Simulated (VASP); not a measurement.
# Al2O3 (R3m) in VASP: notebook

Aim: see how the results for Al2O3 move with the level of theory and the settings. Levels: LDA, PBE. Tasks: relaxation of cell and atoms, single point.

Program: VASP 6.6.1. These are calculated values, not measurements. Logs are shortened: lines on timing, memory, paths and dates and some standing lists are left out, and cuts for length are marked.

### 1 The cell of the first run

Symmetry: R3m, No. 160, trigonal system. The conventional cell has a = 2.951 Å, b = 2.951 Å, c = 17.007 Å, α = 90.00°, β = 90.00°, γ = 120.00°. Al (site symmetry 3m) has 5 O at 1.70 to 1.93 Å within 2.3 Å. Al (site symmetry 3m) has 6 O at 1.93 to 1.95 Å within 2.6 Å. Within 2.6 Å of O (site symmetry 3m) lie 4 Al at 1.93 Å and 6 O at 2.52 to 2.55 Å. Within 2.6 Å of O (site symmetry 3m) lie 4 Al at 1.89 to 1.95 Å and 6 O at 2.52 to 2.56 Å. O (site symmetry 3m) has 3 Al at 1.70 Å within 2.3 Å.

### 2 Relaxation of cell and atoms, LDA (8.55 Å³/atom)

File POSCAR:

```
Al2O3
1.0
    1.4754003116      0.8518227670      5.6689539827
   -1.4754003116      0.8518227670      5.6689539827
    0.0000000000     -1.7036455342      5.6689539827
Al O
2 3
Direct
    0.3067396100      0.3067396100      0.3067396100
    0.8070612800      0.8070612800      0.8070612800
    0.1934948100      0.1934948100      0.1934948100
    0.4178758700      0.4178758700      0.4178758700
    0.9718274100      0.9718274100      0.9718274100
```

File INCAR.step1:

```
GGA      = CA             # functional
ISMEAR   = 0              # smearing method
SIGMA    = 0.03           # smearing width, eV
LWAVE    = F              # write WAVECAR
LCHARG   = F              # write CHGCAR
NSW      = 80             # ionic steps
PREC     = Accurate       # precision mode
LASPH    = T              # aspherical terms in the spheres
LREAL    = F              # projectors in reciprocal space
ALGO     = Normal         # electronic algorithm
EDIFF    = 1E-6           # SCF threshold, eV
NELM     = 120            # most SCF steps
GGA_COMPAT= F            
IBRION   = 2              # ionic algorithm
ISIF     = 3              # what is computed and relaxed
EDIFFG   = -0.005         # ionic threshold
NELMIN   = 4            
ENCUT    = 600            # plane-wave cutoff, eV
EFERMI   = MIDGAP       
KPAR     = 8            
POTIM    = 0.5            # step
```

File INCAR.step3:

```
GGA      = CA             # functional
ISMEAR   = 0              # smearing method
SIGMA    = 0.03           # smearing width, eV
LWAVE    = F              # write WAVECAR
LCHARG   = F              # write CHGCAR
PREC     = Accurate       # precision mode
LASPH    = T              # aspherical terms in the spheres
LREAL    = F              # projectors in reciprocal space
ALGO     = Normal         # electronic algorithm
EDIFF    = 1E-6           # SCF threshold, eV
NELM     = 120            # most SCF steps
GGA_COMPAT= F            
ISIF     = 2              # what is computed and relaxed
ENCUT    = 600            # plane-wave cutoff, eV
EFERMI   = MIDGAP       
KPAR     = 8
```

File KPOINTS:

```
Automatic mesh
0
Gamma
  7 7 7
  0 0 0
```

Potentials or basis: VASP PAW LDA potentials, release 64 (Al, O).

Started as:

```
$ cat potpaw_LDA.64/Al/POTCAR potpaw_LDA.64/O/POTCAR > POTCAR
$ cp INCAR.step1 INCAR
$ cp POSCAR.step1 POSCAR
$ mpirun -np 8 vasp_std > vasp.out
$ cp CONTCAR POSCAR
$ mpirun -np 8 vasp_std > vasp.out
$ cp CONTCAR POSCAR
$ cp INCAR.step3 INCAR
$ mpirun -np 8 vasp_std > vasp.out
```

OUTCAR:

```text
GGA = CA
   ISMEAR = 0
   PREC = Accurate
   LASPH = T
   LREAL = F
   EDIFF = 1E-6
   NELM = 120
   ISIF = 2
   ENCUT = 600
   EFERMI = MIDGAP

 Found     44 irreducible k-points:

 Following reciprocal coordinates:
            Coordinates               Weight
  0.000000  0.000000  0.000000      1.000000
  0.142857 -0.000000  0.000000      6.000000
  0.285714 -0.000000  0.000000      6.000000
  0.428571 -0.000000 -0.000000      6.000000
  0.142857  0.142857  0.000000      6.000000
  0.285714  0.142857  0.000000     12.000000
   k-points           NKPTS =     44   k-points in BZ     NKDIM =     44   number of bands    NBANDS=     16
   number of dos      NEDOS =    301   number of ions     NIONS =      5
   total plane-waves  NPLWV = 110592
   dimension x,y,z NGX =    48 NGY =   48 NGZ =   48
   dimension x,y,z NGXF=    96 NGYF=   96 NGZF=   96
   ions per type =               2   3
   NGX,Y,Z   is equivalent  to a cutoff of  13.36, 13.36, 13.36 a.u.
   NGXF,Y,Z  is equivalent  to a cutoff of  26.72, 26.72, 26.72 a.u.
 SYSTEM =  unknown system
   PREC   = accura    normal or accurate (medium, high low for compatibility)
   ISTART =      0    job   : 0-new  1-cont  2-samecut
   ICHARG =      2    charge: 1-file 2-atom 10-const
   ISPIN  =      1    spin polarized calculation?
   LNONCOLLINEAR =      F non collinear calculations
   LSORBIT =      F    spin-orbit coupling
   LASPH  =      T    aspherical Exc in radial PAW
   ENCUT  =  600.0 eV  44.10 Ry    6.64 a.u.  11.93 11.93 11.93*2*pi/ulx,y,z
   NELM   =    120;   NELMIN=  2; NELMDL=  0     # of ELM steps
   EDIFF  = 0.1E-05   stopping-criterion for ELM
   LREAL  =      F    real-space projection
   EDIFFG = 0.1E-04   stopping-criterion for IOM
   NSW    =      0    number of steps for IOM
   IBRION =     -1    ionic relax: 0-MD 1-quasi-New 2-CG
   NFREE  =      0    steps in history (QN), initial steepest desc. (CG)
   ISIF   =      2    stress and relaxation
   ISYM   =      2    0-nonsym 1-usesym 2-fastsym
   POTIM  = 0.5000    time-step for ionic-motion
   TEBEG  =    0.0;   TEEND  =   0.0 temperature during run

   SCALEE = 1.0000    scale energy and forces
   PSTRESS=    0.0 pullay stress
   NELECT =      24.0000    total number of electrons
   NUPDOWN=      -1.0000    fix difference up-down
   EMIN   =  10.00;   EMAX   =-10.00  energy-range for DOS
   EFERMI =   0.00;   METHOD = MIDGAP
   ISMEAR =     0;   SIGMA  =   0.03  broadening in eV -4-tet -1-fermi 0-gaus
   EFERMI_NEDOS =   21; number of points for ismear=-14 and -15
   IALGO  =     38    algorithm
   IMIX   =      4    mixing-type and parameters
     AMIX     =   0.40;   BMIX     =  1.00
     AMIX_MAG =   1.60;   BMIX_MAG =  1.00
  volume/ion in A,a.u.               =       8.86        59.82
  Fermi-wavevector in a.u.,A,eV,Ry     =   1.334356  2.521568 24.225261  1.780506
  Thomas-Fermi vector in A             =   2.463144
   LORBIT       =      0    0 simple, 1 ext, 2 COOP (PROOUT), +10 PAW based schemes
   GGA     = CA    functional components
   LHFCALC =     F    Hartree Fock is set to
   AEXX    =    0.0000 exact exchange contribution
   IVDW    =     0    specifies the selected vdW correction
   LEPSILON=     F    determine dielectric tensor
   LRPA    =     F    only Hartree local field effects (RPA)

   CSHIFT  =0.1000    complex shift for real part using Kramers Kronig

   OMEGAMAX=  -1.0    maximum frequency
 non-spin polarized calculation
 Gauss-broadening in eV      SIGMA  =   0.03
  energy-cutoff  :      600.00
  volume of cell :       44.32
 maximum number of plane-waves:      1496
   NGX = 23   NGY = 23   NGZ = 23

 number of electron      24.0000000 magnetization

 Free energy of the ion-electron system (eV)
  ---------------------------------------------------
  ext. energy  EPLUGINS =         0.00000000
  ---------------------------------------------------
  free energy    TOTEN  =       -40.97620096 eV

  energy without entropy =      -40.97620096  energy(sigma->0) =      -40.97620096

 E-fermi :   8.3778     XC(G=0): -11.9117

 val. band max:        6.2102366980   @ k =   0.0000   0.0000   0.0000
 cond. band min:      10.5453930146   @ k =   0.0000   0.0000   0.0000
 fundamental gap:      4.3351563166
 Fermi energy:         8.3778148563

 k-point     1 :       0.0000    0.0000    0.0000
  band No.  band energies     occupation
      1     -13.5052      2.00000
      2     -11.6651      2.00000
      3     -10.5109      2.00000
      4       1.0745      2.00000
      5       1.6623      2.00000
      6       2.2904      2.00000
[... 8 lines left out ...]
     15      14.0039      0.00000
     16      18.5069      0.00000

 k-point     2 :       0.1429   -0.0000    0.0000
  band No.  band energies     occupation
      1     -13.2832      2.00000
      2     -11.5487      2.00000
      3     -10.4212      2.00000
      4       0.5614      2.00000
      5       1.4490      2.00000
      6       2.1613      2.00000
[... 8 lines left out ...]
     15      14.5626      0.00000
     16      17.8996      0.00000

 k-point     3 :       0.2857   -0.0000    0.0000
  band No.  band energies     occupation
      1     -12.7106      2.00000
      2     -11.2532      2.00000
      3     -10.2763      2.00000
      4      -0.4634      2.00000
      5       0.8145      2.00000
      6       1.8040      2.00000
[... 8 lines left out ...]
     15      15.5734      0.00000
     16      17.4792      0.00000

 k-point     4 :       0.4286   -0.0000   -0.0000
  band No.  band energies     occupation
      1     -12.1333      2.00000
      2     -10.9298      2.00000
      3     -10.3116      2.00000
      4      -1.2607      2.00000
      5       0.3251      2.00000
      6       1.0234      2.00000
[... 8 lines left out ...]
     15      15.7564      0.00000
     16      17.6730      0.00000

 k-point     5 :       0.1429    0.1429    0.0000
  band No.  band energies     occupation
      1     -13.2700      2.00000
      2     -11.5985      2.00000
      3     -10.3806      2.00000
      4       0.5343      2.00000
      5       1.4217      2.00000
      6       2.1496      2.00000
[... 8 lines left out ...]
     15      14.5004      0.00000
     16      17.9480      0.00000

 k-point     6 :       0.2857    0.1429    0.0000
  band No.  band energies     occupation
      1     -12.8622      2.00000
      2     -11.4110      2.00000
      3     -10.2533      2.00000
      4      -0.0363      2.00000
      5       0.9953      2.00000
      6       1.5052      2.00000
[... 8 lines left out ...]
     15      15.5308      0.00000
     16      17.2639      0.00000

 [... further k-points ...]

------------------------ aborting loop because EDIFF is reached ----------------------------------------

  FORCE on cell =-STRESS in cart. coord.  units (eV):
  Direction    XX          YY          ZZ          XY          YZ          ZX
  --------------------------------------------------------------------------------------
  -------------------------------------------------------------------------------------
  Total        0.0063472      0.0063472     -0.0054936      0.0000000      0.0000000      0.0000000
  in kB        0.2294427      0.2294427     -0.1985839      0.0000000      0.0000000      0.0000000
  external PRESSURE =       0.0867672 kB  Pullay stress =       0.0000000 kB

 VOLUME and BASIS-vectors are now :
 -----------------------------------------------------------------------------
  energy-cutoff  :      600.00
  volume of cell :       44.32
      direct lattice vectors                 reciprocal lattice vectors
     1.496006498  0.863719754  5.716929365     0.334223147  0.192963824  0.058306359
    -1.496006498  0.863719754  5.716929365    -0.334223147  0.192963824  0.058306359
     0.000000000 -1.727439508  5.716929365     0.000000000 -0.385927648  0.058306359

 POSITION                                       TOTAL-FORCE (eV/Angst)
 -----------------------------------------------------------------------------------
      0.00000     -0.00000      5.25930         0.000000      0.000000     -0.002773
      0.00000     -0.00000     13.84138         0.000000      0.000000     -0.001037
      0.00000     -0.00000      3.31960         0.000000     -0.000000      0.001695
      0.00000     -0.00000      7.16763         0.000000     -0.000000      0.000437
      0.00000     -0.00000     16.66775         0.000000     -0.000000      0.001679
 -----------------------------------------------------------------------------------
    total drift:                                0.000000      0.000000      0.000193

  FREE ENERGIE OF THE ION-ELECTRON SYSTEM (eV)
  ---------------------------------------------------
  free  energy   TOTEN  =       -40.9762009613 eV

  energy  without entropy=      -40.9762009613  energy(sigma->0) =      -40.97620096
```

OUTCAR.step1:

```text
GGA = CA
   ISMEAR = 0
   NSW = 80
   PREC = Accurate
   LASPH = T
   LREAL = F
   EDIFF = 1E-6
   NELM = 120
[... 502 lines left out ...]
  -------------------------------------------------------------------------------------
  Total       -0.0041861     -0.0041861     -0.0198159      0.0000000      0.0000000      0.0000000
  in kB       -0.1512480     -0.1512480     -0.7159737      0.0000000      0.0000000      0.0000000
  external PRESSURE =      -0.3394899 kB  Pullay stress =       0.0000000 kB
[... 20 lines left out ...]
  FREE ENERGIE OF THE ION-ELECTRON SYSTEM (eV)
  ---------------------------------------------------
  free  energy   TOTEN  =       -40.9709244432 eV

  energy  without entropy=      -40.9709244432  energy(sigma->0) =      -40.97092444

 reached required accuracy - stopping structural energy minimisation
```

OUTCAR.step2:

```text
GGA = CA
   ISMEAR = 0
   NSW = 80
   PREC = Accurate
   LASPH = T
   LREAL = F
   EDIFF = 1E-6
   NELM = 120
[... 307 lines left out ...]
  -------------------------------------------------------------------------------------
  Total        0.0087819      0.0087819     -0.0033418      0.0000000      0.0000000      0.0000000
  in kB        0.3174510      0.3174510     -0.1207993      0.0000000      0.0000000      0.0000000
  external PRESSURE =       0.1713676 kB  Pullay stress =       0.0000000 kB
[... 20 lines left out ...]
  FREE ENERGIE OF THE ION-ELECTRON SYSTEM (eV)
  ---------------------------------------------------
  free  energy   TOTEN  =       -40.9762715488 eV

  energy  without entropy=      -40.9762715488  energy(sigma->0) =      -40.97627155

 reached required accuracy - stopping structural energy minimisation
```

Run time: 2.3 min. Hardware: 8 MPI ranks of Intel Xeon Platinum 8488C (Sapphire Rapids), shared host; peak memory 0.28 GiB.

Results:

```yaml
Free_energy: -40.9762 eV
Relaxed_volume: 8.86 Å³/atom
Relaxed_cell: a = 5.972 Å, b = 5.972 Å, c = 5.972 Å, α = 29.01°, β = 29.01°, γ = 29.01°
Space_group_after_relaxing_to_0.1_Å: R3m (No. 160)
Energy_gained_by_relaxing: 10.7 meV/atom
Ionic_steps: 11
Pressure_after_relaxing: 0.0 GPa
Band_gap_on_the_k_mesh: 4.34 eV
```

Forces on the atoms (eV/Å):
```
Al   0.000  0.000 -0.003
Al   0.000  0.000 -0.001
O    0.000  0.000  0.002
O    0.000  0.000  0.000
O    0.000  0.000  0.002
```

Step by step:
```tsv
step	energy change (eV)	largest force (eV/Å)	pressure (GPa)	volume (Å³)
1	0.0000	0.1472	9.56	42.75
2	-0.0017	0.2676	-8.22	45.98
3	-0.0477	0.0791	-0.05	44.34
4	-0.0477	0.0750	0.15	44.30
5	-0.0479	0.0275	0.09	44.32
6	-0.0479	0.0099	0.10	44.32
7	-0.0479	0.0051	-0.08	44.35
8	-0.0479	0.0040	-0.03	44.34
9	-0.0533	0.0041	-0.10	44.34
10	-0.0533	0.0030	0.09	44.31
11	-0.0533	0.0027	0.02	44.32
```

Final structure:
```yaml
crystal:
  lattice:
    - [1.49601, 0.86372, 5.71693]
    - [-1.49601, 0.86372, 5.71693]
    - [0.00000, -1.72744, 5.71693]
  atoms:
    - { symbol: Al, position: [0.30665, 0.30665, 0.30665] }
    - { symbol: Al, position: [0.80704, 0.80704, 0.80704] }
    - { symbol: O, position: [0.19355, 0.19355, 0.19355] }
    - { symbol: O, position: [0.41792, 0.41792, 0.41792] }
    - { symbol: O, position: [0.97184, 0.97184, 0.97184] }
```

Levels at points of the mesh, in eV from the valence-band top:
```
           k point  band 10  band 11  band 12  band 13  band 14  band 15
(0.00, 0.00, 0.00)    -1.09    -1.09     0.00     4.34     7.57     7.79
```

Caveat: an odd mesh through Γ misses points on the zone boundary, where band edges can lie.

(Continued in part 2 of 2.)
